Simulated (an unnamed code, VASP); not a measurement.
**Re2Br: VASP beside the unnamed code**

```xyz
3
Lattice="0.0000 3.0570 3.0570 3.0570 0.0000 3.0570 3.0570 3.0570 0.0000" Properties=species:S:1:pos:R:3 pbc="T T T"
Re    1.5285    1.5285    1.5285
Re    4.5855    4.5855    4.5855
Br    0.0000    0.0000    0.0000
```

Alike in both runs: task relaxation of cell and atoms; functional PBE; k mesh 6 × 6 × 6; occupations gaussian, width 0.1 eV; no spin polarisation.

|  | VASP | unnamed code |
| --- | --- | --- |
| version | VASP 6.6.1 | unnamed code |
| potentials or method | VASP PAW PBE potentials, release 64 (Re, Br) | scalar-relativistic, plane waves, PAW |
| plane-wave cutoff (eV) | 600 | 420 |
| valence electrons in the cell | 21 | 37 |

```tsv
	VASP	unnamed code	unnamed code less VASP
gap on the k mesh at the Fermi level, each at its own relaxed structure (eV)	none	none	-
relaxed volume (Å³/atom)	17.20	17.13	-0.064
relaxed length of the cell vector where the two differ most in proportion (Å)	4.179	4.173	-0.0052
```

A gap of «none» marks a metal or a gap that the smearing closes. VASP's potentials hold 21 valence electrons a cell and the unnamed code's 37, so a difference there can come from the potentials and not from the codes.

Spin-orbit coupling is off throughout.

Run times:

- unnamed code: 12 s of wall time on 1 thread of an AMD EPYC 7R43 (Zen 3), started by `dft run input.yaml --threads 1 --pin off --max-ram 2560MiB --backend cpu --events-out ev --progress --plain --runs-dir out`.

Each time is that of a single run on a host shared with other jobs, which can slow it. The unnamed code's time covers its whole relaxation, of 5 steps. The unnamed code was a development build. These times show the scale of the cost.
